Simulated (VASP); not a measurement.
# Sn (Fd-3m) in VASP: further runs, part 3 of 4

VASP 6.6.1. The steps go on from the part before.

## 4. Electric field gradients, PBE

This run uses another cell than the first one, of 36.85 Å³/atom, 1.063 times its volume.

INCAR reads:

```
SYSTEM = Sn
ALGO = Normal ; EDIFF = 1E-8
ENCUT = 520 ; GGA = PE
ISIF = 2 ; ISMEAR = -1
LASPH = .True. ; LCHARG = .False.
LEFG = .True. ; LREAL = .False.
LWAVE = .False. ; NBANDS = 21
NELM = 60 ; PREC = Accurate
SIGMA = 0.05
```

KPOINTS reads:

```
k-points
0
Gamma
  9 9 9
  0 0 0
```

POSCAR reads:

```
Sn
1.0
    0.0000000000      3.3278544480      3.3278544480
    3.3278544480      0.0000000000      3.3278544480
    3.3278544480      3.3278544480      0.0000000000
Sn
2
Direct
    0.0000000000      0.0000000000      0.0000000000
    0.2500000000      0.2500000000      0.2500000000
```

Potentials or basis: VASP PAW PBE potentials, release 64 (Sn_d).

Launch:

```console
> cat potpaw_PBE.64/Sn_d/POTCAR > POTCAR
> mpirun -np 1 vasp_std > vasp.out
```

OUTCAR:

```text
SYSTEM = Sn
   EDIFF = 1E-8
   ENCUT = 520
   GGA = PE
   ISIF = 2
   ISMEAR = -1
   LASPH = .True.
   LREAL = .False.
   NELM = 60
   PREC = Accurate

 ion  position               nearest neighbor table
   1  0.000  0.000  0.000-   2 2.88   2 2.88   2 2.88   2 2.88
   2  0.250  0.250  0.250-   1 2.88   1 2.88   1 2.88   1 2.88

  LATTYP: Found a face centered cubic cell.
 ALAT       =     6.6557088960

  Lattice vectors:

 A1 = (   0.0000000000,   3.3278544480,   3.3278544480)
 A2 = (   3.3278544480,   0.0000000000,   3.3278544480)
 A3 = (   3.3278544480,   3.3278544480,   0.0000000000)

Analysis of symmetry for initial positions (statically):
=====================================================================
 Subroutine PRICEL returns:
 Original cell was already a primitive cell.

 Routine SETGRP: Setting up the symmetry group for a
 face centered cubic supercell.

 Subroutine GETGRP returns: Found 48 space group operations
 (whereof 24 operations were pure point group operations)
 out of a pool of 48 trial point group operations.

The static configuration has the point symmetry T_d .
 The point group associated with its full space group is O_h .

Analysis of symmetry for dynamics (positions and initial velocities):
=====================================================================
 Subroutine PRICEL returns:
 Original cell was already a primitive cell.

 Routine SETGRP: Setting up the symmetry group for a
 face centered cubic supercell.

 Subroutine GETGRP returns: Found 48 space group operations
 (whereof 24 operations were pure point group operations)
 out of a pool of 48 trial point group operations.

The dynamic configuration has the point symmetry T_d .
 The point group associated with its full space group is O_h .

 Subroutine INISYM returns: Found 48 space group operations
 (whereof 24 operations are pure point group operations),
 and found     1 'primitive' translations

----------------------------------------------------------------------------------------

                                     Primitive cell

  volume of cell :      73.7094

  direct lattice vectors                    reciprocal lattice vectors
     0.000000000  3.327854448  3.327854448    -0.150246956  0.150246956  0.150246956
     3.327854448  0.000000000  3.327854448     0.150246956 -0.150246956  0.150246956
     3.327854448  3.327854448  0.000000000     0.150246956  0.150246956 -0.150246956

  length of vectors
     4.706296894  4.706296894  4.706296894     0.260235361  0.260235361  0.260235361

  position of ions in fractional coordinates (direct lattice)
     0.000000000  0.000000000  0.000000000
     0.250000000  0.250000000  0.250000000

  ion indices of the primitive-cell ions
   primitive index   ion index
                 1           1
                 2           2

----------------------------------------------------------------------------------------

[... 68 lines left out ...]
   NELM   =     60;   NELMIN=  2; NELMDL= -5     # of ELM steps
   EDIFF  = 0.1E-07   stopping-criterion for ELM
   LREAL  =      F    real-space projection
   EDIFFG = 0.1E-06   stopping-criterion for IOM
   NSW    =      0    number of steps for IOM
   IBRION =     -1    ionic relax: 0-MD 1-quasi-New 2-CG
   NFREE  =      0    steps in history (QN), initial steepest desc. (CG)
   ISIF   =      2    stress and relaxation
   ISYM   =      2    0-nonsym 1-usesym 2-fastsym
   POTIM  = 0.5000    time-step for ionic-motion
   TEBEG  =    0.0;   TEEND  =   0.0 temperature during run
   PSTRESS=    0.0 pullay stress
   NELECT =      28.0000    total number of electrons
   NUPDOWN=      -1.0000    fix difference up-down
   EMIN   =  10.00;   EMAX   =-10.00  energy-range for DOS
   EFERMI =   0.00;   METHOD = LEGACY
   ISMEAR =    -1;   SIGMA  =   0.05  broadening in eV -4-tet -1-fermi 0-gaus
   EFERMI_NEDOS =   21; number of points for ismear=-14 and -15
   IALGO  =     38    algorithm
   IMIX   =      4    mixing-type and parameters
     AMIX     =   0.40;   BMIX     =  1.00
     AMIX_MAG =   1.60;   BMIX_MAG =  1.00
  volume/ion in A,a.u.               =      36.85       248.71
  Fermi-wavevector in a.u.,A,eV,Ry     =   1.185641  2.240536 19.126314  1.405744
  Thomas-Fermi vector in A             =   2.321830
   LORBIT       =      0    0 simple, 1 ext, 2 COOP (PROOUT), +10 PAW based schemes
   GGA     = PE    functional components
   LHFCALC =     F    Hartree Fock is set to
   AEXX    =    0.0000 exact exchange contribution
   IVDW    =     0    specifies the selected vdW correction
   LEPSILON=     F    determine dielectric tensor
   LRPA    =     F    only Hartree local field effects (RPA)
 non-spin polarized calculation
  energy-cutoff  :      520.00
  volume of cell :       73.71
 maximum number of plane-waves:      2004
   NGX = 17   NGY = 17   NGZ = 17

 number of electron      28.0000008 magnetization

 Free energy of the ion-electron system (eV)
  ---------------------------------------------------
  ext. energy  EPLUGINS =         0.00000000
  ---------------------------------------------------
  free energy    TOTEN  =        -7.68978521 eV

  energy without entropy =       -7.68674682  energy(sigma->0) =       -7.68826601

 E-fermi :   4.8059     XC(G=0):  -8.5484

 val. band max:        4.7497391094   @ k =   0.1111   0.0000   0.0000
 cond. band min:       4.8912414043   @ k =   0.3333   0.0000   0.0000
 fundamental gap:      0.1415022948
 Fermi energy:         4.8059124826

 k-point     1 :       0.0000    0.0000    0.0000
  band No.  band energies     occupation
      1     -16.6810      2.00000
      2     -16.6810      2.00000
      3     -16.6810      2.00000
      4     -16.6312      2.00000
      5     -16.6312      2.00000
      6     -16.3791      2.00000
[... 565 lines left out ...]
     20      14.2518      0.00000
     21      14.8122      0.00000

 [... further k-points ...]
[... 5 lines left out ...]
  --------------------------------------------------------------------------------------
  -------------------------------------------------------------------------------------
  Total       -0.0149882     -0.0149882     -0.0149882      0.0000000      0.0000000      0.0000000
  in kB       -0.3257893     -0.3257893     -0.3257893      0.0000000      0.0000000      0.0000000
  external PRESSURE =      -0.3257893 kB  Pullay stress =       0.0000000 kB

 VOLUME and BASIS-vectors are now :
 -----------------------------------------------------------------------------
  energy-cutoff  :      520.00
  volume of cell :       73.71
      direct lattice vectors                 reciprocal lattice vectors
     0.000000000  3.327854448  3.327854448    -0.150246956  0.150246956  0.150246956
     3.327854448  0.000000000  3.327854448     0.150246956 -0.150246956  0.150246956
     3.327854448  3.327854448  0.000000000     0.150246956  0.150246956 -0.150246956

 POSITION                                       TOTAL-FORCE (eV/Angst)
 -----------------------------------------------------------------------------------
      0.00000      0.00000      0.00000        -0.000000     -0.000000     -0.000000
      1.66393      1.66393      1.66393         0.000000      0.000000      0.000000
 -----------------------------------------------------------------------------------
    total drift:                                0.000000      0.000000      0.000000

  FREE ENERGIE OF THE ION-ELECTRON SYSTEM (eV)
  ---------------------------------------------------
  free  energy   TOTEN  =        -7.6897852072 eV

  energy  without entropy=       -7.6867468205  energy(sigma->0) =       -7.68826601

 Electric field gradients (V/A^2)
---------------------------------------------------------------------
 ion       V_xx      V_yy      V_zz      V_xy      V_xz      V_yz
---------------------------------------------------------------------
   1      -0.000    -0.000    -0.000     0.002     0.002     0.002
   2      -0.000    -0.000    -0.000     0.002     0.002     0.002
---------------------------------------------------------------------

 Electric field gradients after diagonalization (V/A^2)
 (convention: |V_zz| > |V_xx| > |V_yy|)
----------------------------------------------------------------------
 ion       V_xx      V_yy      V_zz     asymmetry (V_yy - V_xx)/ V_zz
----------------------------------------------------------------------
   1      -0.002    -0.002     0.005       0.000
   2      -0.002    -0.002     0.005       0.000
----------------------------------------------------------------------

           NMR quadrupolar parameters

 Cq : quadrupolar parameter    Cq=e*Q*V_zz/h
 eta: asymmetry parameters     (V_yy - V_xx)/ V_zz
 Q  : nuclear electric quadrupole moment in mb (millibarn)
----------------------------------------------------------------------
 ion       Cq(MHz)       eta       Q (mb)
----------------------------------------------------------------------
   1       0.000       0.000       1.000
   2       0.000       0.000       1.000
----------------------------------------------------------------------
```

OSZICAR:

```text
N       E                     dE             d eps       ncg     rms          rms(c)
DAV:   1     0.225476073735E+03    0.22548E+03   -0.14559E+04  1495   0.186E+03
DAV:   2     0.167176776435E+02   -0.20876E+03   -0.20419E+03  1475   0.439E+02
DAV:   3    -0.689518183240E+01   -0.23613E+02   -0.23486E+02  1750   0.138E+02
DAV:   4    -0.769986813939E+01   -0.80469E+00   -0.80425E+00  1655   0.284E+01
DAV:   5    -0.773327113655E+01   -0.33403E-01   -0.33402E-01  2201   0.539E+00    0.288E+00
DAV:   6    -0.770225009850E+01    0.31021E-01   -0.26483E-02  1955   0.201E+00    0.168E+00
DAV:   7    -0.768764641744E+01    0.14604E-01   -0.37903E-02  1660   0.205E+00    0.155E-01
DAV:   8    -0.768931943736E+01   -0.16730E-02   -0.51873E-03  1650   0.797E-01    0.513E-02
DAV:   9    -0.768975478369E+01   -0.43535E-03   -0.52327E-04  1647   0.135E-01    0.126E-02
DAV:  10    -0.768978001644E+01   -0.25233E-04   -0.42670E-05  1852   0.525E-02    0.621E-03
DAV:  11    -0.768978517292E+01   -0.51565E-05   -0.82343E-06  1652   0.140E-02    0.103E-03
DAV:  12    -0.768978520977E+01   -0.36847E-07   -0.24744E-07  1701   0.375E-03    0.521E-04
DAV:  13    -0.768978523827E+01   -0.28494E-07   -0.29548E-08  1340   0.141E-03    0.187E-04
DAV:  14    -0.768978520350E+01    0.34768E-07   -0.79983E-09  1375   0.106E-03    0.252E-05
DAV:  15    -0.768978520717E+01   -0.36698E-08   -0.52123E-10   865   0.243E-04
   1 F= -.76897852E+01 E0= -.76882660E+01  d E =-.303839E-02
```

stdout:

```text
POSCAR found type information on POSCAR Sn
 POSCAR found :  1 types and       2 ions
 scaLAPACK will be used
 LDA part: xc-table for (Slater+PW92), standard interpolation
 POSCAR, INCAR and KPOINTS ok, starting setup
 FFT: planning ... GRIDC
 FFT: planning ... GRID_SOFT
 FFT: planning ... GRID
 WAVECAR not read
 entering main loop
ion   1

ion   2
```

Wall time 31 s (1 thread of Intel Xeon 6975P-C (Granite Rapids), shared host); peak memory 0.22 GiB.

Results:

```
Free energy            : -7.6898 eV
Pressure               : 0.0 GPa
Band gap on the k mesh : zero (band 14 reaches 4.96 eV, above the bottom of band 15 at 4.74 eV)
```

Caveat: without QUAD_EFG the Cq values of the log hold for a quadrupole moment of 1 mb, not for the nuclei; spin-orbit coupling is left out, which moves the levels of the heavy elements.

## 5. Electric field gradients, PBE (volume scaled by 1.03)

INCAR reads:

```
PREC = Accurate
ENCUT = 520
EDIFF = 1E-8
ISMEAR = -1
SIGMA = 0.05
LREAL = F
LASPH = T
NELM = 80
ALGO = Normal
ISIF = 2
LWAVE = F
LCHARG = F
GGA = PE
LEFG = T
NBANDS = 21
```

KPOINTS reads:

```
Automatic mesh
0
Gamma
  9 9 9
```

POSCAR reads:

```
Sn
1.0
    0.0000000000      3.3608056449      3.3608056449
    3.3608056449      0.0000000000      3.3608056449
    3.3608056449      3.3608056449      0.0000000000
Sn
2
Direct
    0.0000000000      0.0000000000      0.0000000000
    0.2500000000      0.2500000000      0.2500000000
```

Potentials or basis: VASP PAW PBE potentials, release 64 (Sn_d).

Launch:

```console
> cat potpaw_PBE.64/Sn_d/POTCAR > POTCAR
> mpirun -np 1 vasp_std > vasp.out
```

OUTCAR:

```text
PREC = Accurate
   ENCUT = 520
   EDIFF = 1E-8
   ISMEAR = -1
   LREAL = F
   LASPH = T
   NELM = 80
   ISIF = 2
   GGA = PE

 ion  position               nearest neighbor table
   1  0.000  0.000  0.000-   2 2.91   2 2.91   2 2.91   2 2.91
   2  0.250  0.250  0.250-   1 2.91   1 2.91   1 2.91   1 2.91

  LATTYP: Found a face centered cubic cell.
 ALAT       =     6.7216112898

  Lattice vectors:

 A1 = (   0.0000000000,   3.3608056449,   3.3608056449)
 A2 = (   3.3608056449,   0.0000000000,   3.3608056449)
 A3 = (   3.3608056449,   3.3608056449,   0.0000000000)

Analysis of symmetry for initial positions (statically):
=====================================================================
 Subroutine PRICEL returns:
 Original cell was already a primitive cell.

 Routine SETGRP: Setting up the symmetry group for a
 face centered cubic supercell.

[... 764 lines left out ...]
  energy-cutoff  :      520.00
  volume of cell :       75.92
      direct lattice vectors                 reciprocal lattice vectors
     0.000000000  3.360805645  3.360805645    -0.148773852  0.148773852  0.148773852
     3.360805645  0.000000000  3.360805645     0.148773852 -0.148773852  0.148773852
     3.360805645  3.360805645  0.000000000     0.148773852  0.148773852 -0.148773852

 POSITION                                       TOTAL-FORCE (eV/Angst)
 -----------------------------------------------------------------------------------
      0.00000      0.00000      0.00000         0.000000      0.000000      0.000000
      1.68040      1.68040      1.68040        -0.000000     -0.000000     -0.000000
 -----------------------------------------------------------------------------------
    total drift:                                0.000000      0.000000      0.000000

  FREE ENERGIE OF THE ION-ELECTRON SYSTEM (eV)
  ---------------------------------------------------
  free  energy   TOTEN  =        -7.6830317145 eV

  energy  without entropy=       -7.6796723468  energy(sigma->0) =       -7.68135203

 Electric field gradients (V/A^2)
---------------------------------------------------------------------
 ion       V_xx      V_yy      V_zz      V_xy      V_xz      V_yz
---------------------------------------------------------------------
   1       0.000    -0.000     0.000     0.002     0.002     0.002
   2       0.000    -0.000     0.000     0.002     0.002     0.002
---------------------------------------------------------------------

 Electric field gradients after diagonalization (V/A^2)
 (convention: |V_zz| > |V_xx| > |V_yy|)
----------------------------------------------------------------------
 ion       V_xx      V_yy      V_zz     asymmetry (V_yy - V_xx)/ V_zz
----------------------------------------------------------------------
   1      -0.002    -0.002     0.005       0.000
   2      -0.002    -0.002     0.005       0.000
----------------------------------------------------------------------

           NMR quadrupolar parameters

 Cq : quadrupolar parameter    Cq=e*Q*V_zz/h
 eta: asymmetry parameters     (V_yy - V_xx)/ V_zz
 Q  : nuclear electric quadrupole moment in mb (millibarn)
----------------------------------------------------------------------
 ion       Cq(MHz)       eta       Q (mb)
----------------------------------------------------------------------
   1       0.000       0.000       1.000
   2       0.000       0.000       1.000
----------------------------------------------------------------------
```

stdout:

```text
POSCAR found type information on POSCAR Sn
 POSCAR found :  1 types and       2 ions
 scaLAPACK will be used
 LDA part: xc-table for (Slater+PW92), standard interpolation
 POSCAR, INCAR and KPOINTS ok, starting setup
 FFT: planning ... GRIDC
 FFT: planning ... GRID_SOFT
 FFT: planning ... GRID
 WAVECAR not read
 entering main loop
ion   1

ion   2
```

Wall time 28 s (1 thread of Intel Xeon 6975P-C (Granite Rapids), shared host); peak memory 0.22 GiB.

Results:

```yaml
Free_energy: -7.6830 eV
Pressure: -1.0 GPa
Band_gap_on_the_k_mesh: zero (band 14 reaches 4.67 eV, above the bottom of band 15 at 4.41 eV)
```

Levels at points of the mesh, in eV from the Fermi level:
```csv
k point,band 11,band 12,band 13,band 14,band 15,band 16,band 17,band 18
"(0.00, 0.00, 0.00)",-9.87,-1.27,0.16,0.16,0.16,2.21,2.21,2.21
```

Caveat: the cell differs from its parent crystal (volume scaled by 1.03); without QUAD_EFG the Cq values of the log hold for a quadrupole moment of 1 mb, not for the nuclei; spin-orbit coupling is left out, which moves the levels of the heavy elements.

(Continued in part 4 of 4.)
